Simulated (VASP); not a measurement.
# Hf2TiN3 (P-3m1) in VASP: a series of runs, part 2 of 2

VASP 6.6.1. The steps go on from the part before.

## 3. Relaxation of shape and atoms at fixed volume, PBE (12.20 Å³/atom)

This run uses another cell than the first one, of 12.20 Å³/atom.

Input file INCAR:

```
SYSTEM = Hf2TiN3
PREC     = Accurate       ! precision mode
ENCUT    = 600            ! plane-wave cutoff, eV
EDIFF    = 1E-7           ! SCF threshold, eV
ISMEAR   = 0              ! smearing method
SIGMA    = 0.1            ! smearing width, eV
LREAL    = .False.        ! projectors in reciprocal space
LASPH    = .True.         ! aspherical terms in the spheres
NELM     = 100            ! most SCF steps
ALGO     = Normal         ! electronic algorithm
ISIF     = 4              ! what is computed and relaxed
LWAVE    = .False.        ! write WAVECAR
LCHARG   = .False.        ! write CHGCAR
GGA      = PE             ! functional
IBRION   = 2              ! ionic algorithm
NSW      = 50             ! ionic steps
EDIFFG   = -0.01          ! ionic threshold
```

Input file KPOINTS:

```
regular mesh
0
Gamma
  12 12 6
  0 0 0
```

Input file POSCAR:

```
Hf2TiN3
1.0
    3.2672335175      0.0000000000      0.0000000000
   -1.6336167587      2.8295072263      0.0000000000
    0.0000000000      0.0000000000      7.9160066252
Hf Ti N
2 1 3
Direct
    0.3333333333      0.6666666667      0.6762439972
    0.6666666667      0.3333333333      0.3237560028
    0.0000000000      0.0000000000      0.0000000000
    0.6666666667      0.3333333333      0.8396792944
    0.0000000000      0.0000000000      0.5000000000
    0.3333333333      0.6666666667      0.1603207056
```

Potentials or basis: VASP PAW PBE potentials, release 64 (Hf_pv, Ti_sv, N).

Command:

```bash
$ cat potpaw_PBE.64/Hf_pv/POTCAR potpaw_PBE.64/Ti_sv/POTCAR potpaw_PBE.64/N/POTCAR > POTCAR
$ mpirun -np 1 vasp_std > vasp.out
```

OUTCAR:

```text
SYSTEM = Hf2TiN3
   PREC = Accurate
   ENCUT = 600
   EDIFF = 1E-7
   ISMEAR = 0
   LREAL = .False.
   LASPH = .True.
   NELM = 100
   ISIF = 4
   GGA = PE
   IBRION = 2
   NSW = 50
   EDIFFG = -0.01

 ion  position               nearest neighbor table
   1  0.333  0.667  0.676-   4 2.29   4 2.29   4 2.29   5 2.35   5 2.35   5 2.35   3 3.18   3 3.18
                             3 3.18   2 3.37   2 3.37   2 3.37
   2  0.667  0.333  0.324-   6 2.29   6 2.29   6 2.29   5 2.35   5 2.35   5 2.35   3 3.18   3 3.18
                             3 3.18   1 3.37   1 3.37   1 3.37
   3  0.000  0.000  0.000-   4 2.27   6 2.27   4 2.27   6 2.27   4 2.27   6 2.27   1 3.18   2 3.18
                             1 3.18   2 3.18   2 3.18   1 3.18
   4  0.667  0.333  0.840-   3 2.27   3 2.27   3 2.27   1 2.29   1 2.29   1 2.29
   5  0.000  0.000  0.500-   1 2.35   2 2.35   2 2.35   1 2.35   2 2.35   1 2.35
   6  0.333  0.667  0.160-   3 2.27   3 2.27   3 2.27   2 2.29   2 2.29   2 2.29

  LATTYP: Found a hexagonal cell.
 ALAT       =     3.2672335175
 C/A-ratio  =     2.4228469079

  Lattice vectors:

 A1 = (   3.2672335175,   0.0000000000,   0.0000000000)
[... 190 lines left out ...]

  FORCE on cell =-STRESS in cart. coord.  units (eV):
  Direction    XX          YY          ZZ          XY          YZ          ZX
  --------------------------------------------------------------------------------------
  -------------------------------------------------------------------------------------
  Total       -9.8865158     -9.8865158     -9.8615379     -0.0000000     -0.0000000     -0.0000000
  in kB     -216.4495645   -216.4495645   -215.9027121     -0.0000000     -0.0000000     -0.0000000
  external PRESSURE =    -216.2672803 kB  Pullay stress =       0.0000000 kB
[... 147 lines left out ...]
--------------------------------------- Ionic step        5  -------------------------------------------

 number of electron      46.9999997 magnetization

 Free energy of the ion-electron system (eV)
  ---------------------------------------------------
  ext. energy  EPLUGINS =         0.00000000
  ---------------------------------------------------
  free energy    TOTEN  =       -62.57746522 eV

  energy without entropy =      -62.56602472  energy(sigma->0) =      -62.57174497

 E-fermi :   8.0889     XC(G=0): -12.1977

 val. band max:        8.0867167137   @ k =   0.0833   0.0000   0.5000
 cond. band min:       8.1032019504   @ k =   0.0000   0.0833   0.1667
 fundamental gap:      0.0164852366
 Fermi energy:         8.0888823808

 k-point     1 :       0.0000    0.0000    0.0000
  band No.  band energies     occupation
      1     -49.8524      2.00000
      2     -26.1570      2.00000
      3     -26.0044      2.00000
      4     -26.0044      2.00000
      5     -23.8684      2.00000
      6     -23.5672      2.00000
[... 733 lines left out ...]
     27       9.2528      0.00000
     28       9.4049      0.00000

 [... further k-points ...]

------------------------ aborting loop because EDIFF is reached ----------------------------------------

  FORCE on cell =-STRESS in cart. coord.  units (eV):
  Direction    XX          YY          ZZ          XY          YZ          ZX
  --------------------------------------------------------------------------------------
  -------------------------------------------------------------------------------------
  Total       -9.6301626     -9.6301626     -9.5799879     -0.0000000      0.0000000     -0.0000000
  in kB     -210.8371165   -210.8371165   -209.7386228     -0.0000000      0.0000000     -0.0000000
  external PRESSURE =    -210.4709520 kB  Pullay stress =       0.0000000 kB
[... 21 lines left out ...]
  FREE ENERGIE OF THE ION-ELECTRON SYSTEM (eV)
  ---------------------------------------------------
  free  energy   TOTEN  =       -62.5774652163 eV

  energy  without entropy=      -62.5660247168  energy(sigma->0) =      -62.57174497

 reached required accuracy - stopping structural energy minimisation
```

Run time: 17 min. Hardware: 1 thread of Intel Xeon 8259CL, shared host; peak memory 0.41 GiB.

What came out:

* Free energy: -62.5775 eV
* Energy gained by relaxing: 1.3 meV/atom
* Ionic steps: 5
* Pressure after relaxing: -21.0 GPa
* Largest force after relaxing: 0.008 eV/Å
* Band gap on the k mesh: zero (an odd number of electrons rules out a gap without spin polarisation)

Forces in eV/Å, atoms in the order of the input:
```
Hf   0.000  0.000 -0.008
Hf   0.000  0.000  0.008
Ti   0.000  0.000  0.000
N    0.000  0.000 -0.004
N    0.000  0.000  0.000
N    0.000  0.000  0.004
```

Step by step:
```tsv
step	energy change (eV)	largest force (eV/Å)	pressure (GPa)	volume (Å³)
1	0.0000	0.2758	-21.63	73.18
2	-0.0058	0.1448	-21.36	73.18
3	-0.0077	0.0564	-21.06	73.18
4	-0.0081	0.0102	-21.05	73.18
5	-0.0081	0.0084	-21.05	73.18
```

Final structure:
```yaml
crystal:
  lattice:
    - [3.26892, 0.00000, 0.00000]
    - [-1.63446, 2.83097, 0.00000]
    - [0.00000, 0.00000, 7.90784]
  atoms:
    - { symbol: Hf, position: [0.33333, 0.66667, 0.67658] }
    - { symbol: Hf, position: [0.66667, 0.33333, 0.32342] }
    - { symbol: Ti, position: [0.00000, 0.00000, 0.00000] }
    - { symbol: N, position: [0.66667, 0.33333, 0.83606] }
    - { symbol: N, position: [0.00000, 0.00000, 0.50000] }
    - { symbol: N, position: [0.33333, 0.66667, 0.16394] }
```

Caveat: spin-orbit coupling is left out, which moves the levels of the heavy elements; an odd number of electrons without spin polarisation forces a metal; a magnetic or distorted state may lie lower.

The gap in the log of VASP goes by the Fermi energy; the results here count the filled bands.